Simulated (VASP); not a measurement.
A run of VASP 6.6.1 is set up as follows.

The input INCAR:

```
SYSTEM = HfSeS
ALGO = Normal
DIPOL = 0.5 0.5 0.500
EDIFF = 1E-6
ENCUT = 400
GGA = PE
GGA_COMPAT = .FALSE.
IDIPOL = 3
ISIF = 2
ISMEAR = 0
IVDW = 12
LASPH = .TRUE.
LCHARG = .TRUE.
LDIPOL = .TRUE.
LELF = .TRUE.
LREAL = .FALSE.
LVACPOTAV = .TRUE.
LVHAR = .TRUE.
LWAVE = .FALSE.
NBANDS = 18
NELM = 120
NELMDL = -8
PREC = Accurate
SIGMA = 0.02
```

The input KPOINTS:

```
k-points
0
G
  9 9 1
  0 0 0
```

File POSCAR:

```
HfSeS
1.0
    3.6480000000      0.0000000000      0.0000000000
   -1.8240000000      3.1592606730      0.0000000000
    0.0000000000      0.0000000000     32.0000000000
Hf S Se
1 1 1
Direct
    0.0000000000      0.0000000000      0.5026027630
    0.3333333333      0.6666666667      0.5521988729
    0.3333333333      0.6666666667      0.4453863729
```

Potentials or basis: VASP PAW PBE potentials, release 64 (Hf_pv, S, Se).

Launch:

```sh
$ cat potpaw_PBE.64/Hf_pv/POTCAR potpaw_PBE.64/S/POTCAR potpaw_PBE.64/Se/POTCAR > POTCAR
$ mpirun -np 1 vasp_std > vasp.out
```

(1) What does it give for the band gap on the k mesh?

(2) Estimate the ionisation potential of the upper face.

(3) What does it give for the dispersion energy per atom?

(4) What does it give for the largest force?

Results:

(1) 0.78 eV (least direct gap 1.14 eV).

(2) 6.38 eV.

(3) -0.234 eV.

(4) 1.391 eV/Å.

Caveat: semilocal functionals underestimate gaps, and a narrow one can read as zero; spin-orbit coupling is left out, which moves the levels of the heavy elements.

The PBE+D3(BJ) single point behind this (3 atoms in its input) took 1.7 min of wall time on one MPI rank of Intel Xeon (Emerald Rapids). The host was shared, so the time is rough.
